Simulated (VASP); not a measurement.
# GdO (P1) in VASP: further runs

The runs below take GdO through single point, with PBE.

Program: VASP 6.6.1. These are calculated values, not measurements. Logs are shortened: lines on timing, memory, paths and dates and some standing lists are left out, and cuts for length are marked.

### Step 1. The cell of the first run

The typed cell holds 2 atoms: a = 3.714 Å, b = 3.977 Å, c = 5.062 Å, α = 94.31°, β = 85.71°, γ = 120.92°.

### Step 2. Single point, PBE, collinear spin, ferromagnetic start

Contents of INCAR:

```
SYSTEM = GdO
PREC = Accurate
ENCUT = 600
EDIFF = 1E-6
ISMEAR = -1
SIGMA = 0.15
LREAL = .False.
LASPH = .True.
NELM = 200
ALGO = Normal
ISIF = 2
LWAVE = .False.
LCHARG = .False.
ISPIN = 2
MAGMOM = 7 0
LORBIT = 11
LMAXMIX = 6
GGA = PE
NBANDS = 23
GGA_COMPAT = .False.
```

Contents of KPOINTS:

```
Automatic mesh
0
Gamma
  2 2 2
  0.5 0.5 0.5
```

Contents of POSCAR:

```
GdO
1.0
    3.7100230000     -0.1029920000      0.1380100000
   -1.9442050000      3.4665310000     -0.1450260000
    0.1878630000     -0.1194910000      5.0567490000
Gd O
1 1
Direct
    0.5589030000      0.9135670000      0.1114550000
    0.9529740000      1.6266330000      0.0923600000
```

Potentials or basis: VASP PAW PBE potentials, release 64 (Gd, O).

The run is started by

```sh
$ cat potpaw_PBE.64/Gd/POTCAR potpaw_PBE.64/O/POTCAR > POTCAR
$ mpirun -np 1 vasp_std > vasp.out
```

OUTCAR:

```text
SYSTEM = GdO
   PREC = Accurate
   ENCUT = 600
   EDIFF = 1E-6
   ISMEAR = -1
   LREAL = .False.
   LASPH = .True.
   NELM = 200
   ISIF = 2
   ISPIN = 2
   LORBIT = 11
   GGA = PE

 ion  position               nearest neighbor table
   1  0.559  0.914  0.111-   2 1.94   2 2.27   2 2.44
   2  0.953  0.627  0.092-   1 1.94   1 2.27   1 2.44

  LATTYP: Found a triclinic cell.
 ALAT       =     3.9771601422
 B/A-ratio  =     0.9551762528
 C/A-ratio  =     1.2726789660
 COS(alpha) =     0.0054948727
 COS(beta)  =     0.0751490067
 COS(gamma) =     0.5445649683

  Lattice vectors:

 A1 = (  -1.9442050000,   3.4665310000,  -0.1450260000)
 A2 = (   1.7658180000,   3.3635390000,  -0.0070160000)
 A3 = (  -0.1878630000,   0.1194910000,  -5.0567490000)

Analysis of symmetry for initial positions (statically):
=====================================================================
 Subroutine PRICEL returns:
 Original cell was already a primitive cell.

 Routine SETGRP: Setting up the symmetry group for a
 triclinic supercell.

 Subroutine GETGRP returns: Found  1 space group operations
 (whereof  1 operations were pure point group operations)
 out of a pool of  2 trial point group operations.

The static configuration has the point symmetry C_1 .

Analysis of symmetry for dynamics (positions and initial velocities):
=====================================================================
 Subroutine PRICEL returns:
 Original cell was already a primitive cell.

 Routine SETGRP: Setting up the symmetry group for a
 triclinic supercell.

 Subroutine GETGRP returns: Found  1 space group operations
 (whereof  1 operations were pure point group operations)
 out of a pool of  2 trial point group operations.

The dynamic configuration has the point symmetry C_1 .

Analysis of structural, dynamic, and magnetic symmetry:
=====================================================================
 Subroutine PRICEL returns:
 Original cell was already a primitive cell.

 Routine SETGRP: Setting up the symmetry group for a
 triclinic supercell.

 Subroutine GETGRP returns: Found  1 space group operations
[... 96 lines left out ...]
   EFERMI =   0.00;   METHOD = LEGACY
   ISMEAR =    -1;   SIGMA  =   0.15  broadening in eV -4-tet -1-fermi 0-gaus
   EFERMI_NEDOS =   21; number of points for ismear=-14 and -15
   IALGO  =     38    algorithm
   IMIX   =      4    mixing-type and parameters
     AMIX     =   0.40;   BMIX     =  1.00
     AMIX_MAG =   1.60;   BMIX_MAG =  1.00
  volume/ion in A,a.u.               =      31.95       215.62
  Fermi-wavevector in a.u.,A,eV,Ry     =   1.181152  2.232054 18.981768  1.395121
  Thomas-Fermi vector in A             =   2.317431
   LORBIT       =     11    0 simple, 1 ext, 2 COOP (PROOUT), +10 PAW based schemes
   GGA     = PE    functional components
   LHFCALC =     F    Hartree Fock is set to
   AEXX    =    0.0000 exact exchange contribution
   IVDW    =     0    specifies the selected vdW correction
   LEPSILON=     F    determine dielectric tensor
   LRPA    =     F    only Hartree local field effects (RPA)
 spin polarized calculation
  energy-cutoff  :      600.00
  volume of cell :       63.90
 maximum number of plane-waves:      2137
 NGX is ok and might be reduce to    30
   NGX = 15   NGY = 15   NGZ = 21

 number of electron      24.0000002 magnetization       6.9758328

 Free energy of the ion-electron system (eV)
  ---------------------------------------------------
  ext. energy  EPLUGINS =         0.00000000
  ---------------------------------------------------
  free energy    TOTEN  =       -21.20876249 eV

  energy without entropy =      -21.06993550  energy(sigma->0) =      -21.13934899

 E-fermi :   1.3058     XC(G=0):  -7.7311

 val. band max:        1.1628493257   @ k =  -0.2500   0.2500   0.2500
 cond. band min:       1.7113316351   @ k =   0.2500   0.2500   0.2500
 fundamental gap:      0.5484823094
 Fermi energy:         1.3057505313

 spin component 1

 k-point     1 :       0.2500    0.2500    0.2500
  band No.  band energies     occupation
      1     -44.0371      1.00000
      2     -22.9389      1.00000
      3     -21.6242      1.00000
      4     -21.5811      1.00000
      5     -16.2572      1.00000
      6      -4.7205      1.00000
[... 93 lines left out ...]
     22       7.4483      0.00000
     23       8.2809      0.00000
 Fermi energy:         1.3057505313

 spin component 2

 k-point     1 :       0.2500    0.2500    0.2500
  band No.  band energies     occupation
      1     -40.9862      1.00000
      2     -21.5610      1.00000
      3     -19.5636      1.00000
      4     -19.4225      1.00000
      5     -15.4396      1.00000
      6      -4.2186      1.00000
[... 93 lines left out ...]
     22       8.1039      0.00000
     23       8.7836      0.00000

------------------------ aborting loop because EDIFF is reached ----------------------------------------

  FORCE on cell =-STRESS in cart. coord.  units (eV):
  Direction    XX          YY          ZZ          XY          YZ          ZX
  --------------------------------------------------------------------------------------
  -------------------------------------------------------------------------------------
  Total        4.1172378      0.1914349     -0.6087153      2.2247861      0.2625773      0.4374698
  in kB      103.2282123      4.7996934    -15.2618319     55.7802842      6.5833904     10.9683303
  external PRESSURE =      30.9220246 kB  Pullay stress =       0.0000000 kB

 VOLUME and BASIS-vectors are now :
 -----------------------------------------------------------------------------
  energy-cutoff  :      600.00
  volume of cell :       63.90
      direct lattice vectors                 reciprocal lattice vectors
     3.710023000 -0.102992000  0.138010000     0.274043062  0.153422878 -0.006555575
    -1.944205000  3.466531000 -0.145026000     0.007891920  0.293176578  0.006634571
     0.187863000 -0.119491000  5.056749000    -0.007252911  0.004220960  0.198124708

 POSITION                                       TOTAL-FORCE (eV/Angst)
 -----------------------------------------------------------------------------------
      0.31832      3.09603      0.50824         3.227803      1.930441      0.183050
      2.33460      2.06306      0.50768        -3.227803     -1.930441     -0.183050
 -----------------------------------------------------------------------------------
    total drift:                                0.001188      0.000933      0.000099

  FREE ENERGIE OF THE ION-ELECTRON SYSTEM (eV)
  ---------------------------------------------------
  free  energy   TOTEN  =       -21.2087624879 eV

  energy  without entropy=      -21.0699354977  energy(sigma->0) =      -21.13934899

 total charge

# of ion       s       p       d       f       tot
--------------------------------------------------
    1        2.040   5.627   0.529   7.151  15.347
    2        1.576   3.481   0.000   0.000   5.057
--------------------------------------------------
tot          3.616   9.108   0.529   7.151  20.404

 magnetization (x)

# of ion       s       p       d       f       tot
--------------------------------------------------
    1       -0.000  -0.077   0.072   6.672   6.666
    2       -0.002  -0.018   0.000   0.000  -0.020
--------------------------------------------------
tot         -0.003  -0.095   0.072   6.672   6.646
```

stdout:

```text
POSCAR found type information on POSCAR GdO
 POSCAR found :  2 types and       2 ions
 scaLAPACK will be used
 LDA part: xc-table for (Slater+PW92), standard interpolation
 POSCAR, INCAR and KPOINTS ok, starting setup
 FFT: planning ... GRIDC
 FFT: planning ... GRID_SOFT
 FFT: planning ... GRID
 WAVECAR not read
 entering main loop
```

Wall time 28 s (1 thread of Intel Xeon 8481C, shared host); peak memory 0.22 GiB.

What came out:

```yaml
Free_energy: -21.2088 eV
Pressure: 3.1 GPa
Largest_force: 3.765 eV/Å
Net_moment: 6.98 μB per cell
Site_moments: Gd +6.67; O -0.02 μB
Valence_electrons_inside_the_program's_atomic_spheres: Gd 15.35; O 5.06
```

Forces on the atoms (eV/Å):
```
Gd   3.228  1.930  0.183
O   -3.228 -1.930 -0.183
```

Levels at points of the mesh, in eV from the Fermi level:
Spin up:
| k point | band 12 | band 13 | band 14 | band 15 | band 16 | band 17 | band 18 | band 19 |
| --- | --- | --- | --- | --- | --- | --- | --- | --- |
| (0.25, 0.25, 0.25) | -4.46 | -4.06 | -3.87 | -3.48 | 0.42 | 1.33 | 1.61 | 3.42 |
Spin down:
```tsv
k point	band 4	band 5	band 6	band 7	band 8	band 9	band 10	band 11	band 12	band 13
(0.25, 0.25, 0.25)	-20.73	-16.75	-5.52	-4.89	-4.06	0.41	0.57	0.61	0.66	0.72
```

Caveat: the k points lie up to 0.95 Å⁻¹ apart, too coarse for converged energies, forces and pressures; spin-orbit coupling is left out, which moves the levels of the heavy elements; a cell with one magnetic atom can't hold antiferromagnetic order, which such compounds often take; semilocal functionals describe open f shells poorly, which spoils levels, moments and volumes; forces of over 1 eV/Å act on the atoms, so gaps and moduli don't describe the material at rest. With open d or f shells a metallic result of PBE can be an artefact of self-interaction; +U or a hybrid may open a gap.

### Step 3. Single point, PBE, collinear spin, ferromagnetic start

Contents of INCAR:

```
ALGO = Normal
EDIFF = 1E-6
ENCUT = 600
GGA = PE
GGA_COMPAT = False
ISIF = 2
ISMEAR = -1
ISPIN = 2
LASPH = True
LCHARG = False
LMAXMIX = 6
LORBIT = 11
LREAL = False
LWAVE = False
MAGMOM = 3.5 0
NBANDS = 23
NELM = 200
PREC = Accurate
SIGMA = 0.15
```

KPOINTS is that of step 2.

POSCAR is that of step 2.

Potentials or basis: VASP PAW PBE potentials, release 64 (Gd, O).

The run is started by

```sh
$ cat potpaw_PBE.64/Gd/POTCAR potpaw_PBE.64/O/POTCAR > POTCAR
$ mpirun -np 1 vasp_std > vasp.out
```

It took 40 s on 1 thread of Intel Xeon 8481C, shared host; peak memory 0.22 GiB.

It converged, with:

```
Free energy                                           : -21.2088 eV
Pressure                                              : 3.1 GPa
Largest force                                         : 3.766 eV/Å
Net moment                                            : 6.98 μB per cell
Site moments                                          : Gd +6.67; O -0.02 μB
Valence electrons inside the program's atomic spheres : Gd 15.35; O 5.06
```

Forces on the atoms (eV/Å):
```
Gd   3.228  1.930  0.183
O   -3.228 -1.930 -0.183
```

Stress tensor (GPa, compression positive):
```
10.32  5.58  1.10
 5.58  0.47  0.66
 1.10  0.66 -1.50
```

Levels at points of the mesh, in eV from the Fermi level:
Spin up:
| k point | band 11 | band 12 | band 13 | band 14 | band 15 | band 16 | band 17 | band 18 | band 19 | band 20 |
| --- | --- | --- | --- | --- | --- | --- | --- | --- | --- | --- |
| (0.25, 0.25, 0.25) | -4.50 | -4.46 | -4.06 | -3.87 | -3.48 | 0.42 | 1.33 | 1.61 | 3.42 | 4.78 |
Spin down:
| k point | band 6 | band 7 | band 8 | band 9 | band 10 | band 11 |
| --- | --- | --- | --- | --- | --- | --- |
| (0.25, 0.25, 0.25) | -5.52 | -4.89 | -4.06 | 0.41 | 0.57 | 0.61 |

Caveat: the k points lie up to 0.95 Å⁻¹ apart, too coarse for converged energies, forces and pressures; spin-orbit coupling is left out, which moves the levels of the heavy elements; a cell with one magnetic atom can't hold antiferromagnetic order, which such compounds often take; semilocal functionals describe open f shells poorly, which spoils levels, moments and volumes; forces of over 1 eV/Å act on the atoms, so gaps and moduli don't describe the material at rest. With open d or f shells a metallic result of PBE can be an artefact of self-interaction; +U or a hybrid may open a gap.
